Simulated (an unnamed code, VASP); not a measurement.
## One calculation of Si8N, two programs

File INCAR:

```
SYSTEM = Si8N
PREC = Accurate
ENCUT = 520
EDIFF = 1E-6
ISMEAR = 0
SIGMA = 0.15
LREAL = .False.
LASPH = .True.
NELM = 120
ALGO = Normal
ISIF = 2
LWAVE = .False.
LCHARG = .True.
GGA = PE
LELF = .True.
LVHAR = .True.
NBANDS = 28
GGA_COMPAT = .False.
```

The input KPOINTS:

```
regular mesh
0
Gamma
  6 6 6
  0 0 0
```

File POSCAR:

```
Si8N
1.0
    4.7218258405      2.7261474201      1.8874557466
   -4.7218258405      2.7261474201      1.8874557466
    0.0000000000     -5.4522948402      1.8874557466
Si N
8 1
Direct
    0.0198044603      0.7179030939      0.5216794332
    0.9801955397      0.2820969061      0.4783205668
    0.7140043589      0.7140043589      0.7140043589
    0.2820969061      0.4783205668      0.9801955397
    0.4783205668      0.9801955397      0.2820969061
    0.7179030939      0.5216794332      0.0198044603
    0.2859956411      0.2859956411      0.2859956411
    0.5216794332      0.0198044603      0.7179030939
    0.7179030939      0.1050127665     -0.3968622063
```

Input for the unnamed code:

```yaml
crystal:
  lattice:
    - [4.7218258405, 2.7261474201, 1.8874557466]
    - [-4.7218258405, 2.7261474201, 1.8874557466]
    - [0.0, -5.4522948402, 1.8874557466]
  atoms:
    - { symbol: Si, position: [0.0198044603, 0.7179030939, 0.5216794332] }
    - { symbol: Si, position: [0.9801955397, 0.2820969061, 0.4783205668] }
    - { symbol: Si, position: [0.7140043589, 0.7140043589, 0.7140043589] }
    - { symbol: Si, position: [0.2820969061, 0.4783205668, 0.9801955397] }
    - { symbol: Si, position: [0.4783205668, 0.9801955397, 0.2820969061] }
    - { symbol: Si, position: [0.7179030939, 0.5216794332, 0.0198044603] }
    - { symbol: Si, position: [0.2859956411, 0.2859956411, 0.2859956411] }
    - { symbol: Si, position: [0.5216794332, 0.0198044603, 0.7179030939] }
    - { symbol: "N", position: [0.7179030939, 0.1050127665, -0.3968622063] }
basis:
  ecutwfc: 420
kpoints:
  mp_grid: { grid: [6, 6, 6] }
hamiltonian:
  xc: pbe
  pseudopotentials: { kind: paw, paw: { folder: soft_1 } }
scf:
  occupations: { method: gaussian, width: 0.15 }
output:
  forces: true
  stress: true
  eigenvalues: true
  write_density: true
  write_potential: true
  elf: true
  volumetric_format: npy
```

Alike in both runs: task single point; functional PBE; k mesh 6 × 6 × 6; occupations gaussian, width 0.15 eV; no spin polarisation.

```csv
,VASP,unnamed code
version,VASP 6.6.1,unnamed code
potentials or method,"VASP PAW PBE potentials, release 64 (Si, N)","scalar-relativistic, plane waves, PAW"
plane-wave cutoff (eV),520,420
valence electrons in the cell,37,37
```

The unnamed code gave:

```
gap on the k mesh at the Fermi level (eV)                     : none
pressure (GPa)                                                : 12.6
traceless stress, the component that is largest in VASP (GPa) : 6.06
rms of the force components (eV/Å)                            : 2.877
```

Problem. Which values does VASP return?

Solution. gap on the k mesh at the Fermi level (eV): none; pressure (GPa): 12.5; traceless stress, the component that is largest in VASP (GPa): 6.02; rms of the force components (eV/Å): 2.870.

Atom by atom the forces differ by 0.012 eV/Å (rms over components). A gap of «none» marks a metal or a gap that the smearing closes. The functional is the same, so the differences come from potentials, cutoffs and numerics.

How long it took:

|  | unnamed code | VASP |
| --- | --- | --- |
| wall time | 17 s | not given |
| run on | 4 threads | 1 core |
| processor | Arm Neoverse V1 | virtual AMD Turin |
| launch command | `dft run input.yaml --threads 4 --pin off --max-ram 8192MiB --backend cpu --events-out ev --progress --plain --runs-dir out` | `mpirun -np 1 vasp_std > vasp.out` |

Each time is that of a single run on a host shared with other jobs, which can slow it. A time includes anything else that the run computed. The unnamed code was a development build. These times show the scale of the cost.
